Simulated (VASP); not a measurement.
SiF: single point with PBEsol

System: SiF, in a box.

```xyz
2
Lattice="15.0000 0.0000 0.0000 0.0000 15.5000 0.0000 0.0000 0.0000 16.0000" Properties=species:S:1:pos:R:3 pbc="T T T"
Si    7.2715    7.7349    7.2243
F     7.7285    7.7651    8.7757
```

```json
{
  "Program": "VASP 6.6.1",
  "Task": "single point",
  "Functional": "PBEsol",
  "Potentials or basis": "VASP PAW PBE potentials, release 64 (Si, F)",
  "Cutoff": "520 eV",
  "k mesh": "1 × 1 × 1",
  "Occupations": "gaussian, width 0.005 eV",
  "Spin": "collinear spin",
  "Starting moments": "[1.0, 0.0] μB"
}
```

```json
{"Largest force": "0.261 eV/Å", "Gap between the frontier levels": "0.20 eV", "Net moment": "1.00 μB per cell", "Site moments": "Si +0.27; F +0.05 μB", "Valence electrons inside the program's atomic spheres": "Si 1.55; F 6.10"}
```

Forces on the atoms (eV/Å):
```
Si  -0.074 -0.005 -0.250
F    0.074  0.005  0.250
```

Levels at points of the mesh, in eV from the valence-band top:
Spin up:
```tsv
k point	band 2	band 3	band 4	band 5	band 6	band 7	band 8	band 9	band 10	band 11
(0.00, 0.00, 0.00)	-9.37	-7.02	-6.94	-5.03	0.00	0.20	2.79	3.59	4.20	4.27
```
Spin down:
| k point | band 2 | band 3 | band 4 | band 5 | band 6 | band 7 | band 8 | band 9 |
| --- | --- | --- | --- | --- | --- | --- | --- | --- |
| (0.00, 0.00, 0.00) | -9.15 | -6.97 | -6.69 | -4.43 | 0.54 | 1.47 | 3.11 | 3.79 |

Run time: 13 min on 1 thread of AMD EPYC 7R43 64-Core Processor (Zen 3) (shared host), peak memory 3.4 GiB.

Caveat: the PAW data sets were made with another functional, which shifts forces and pressure a little.
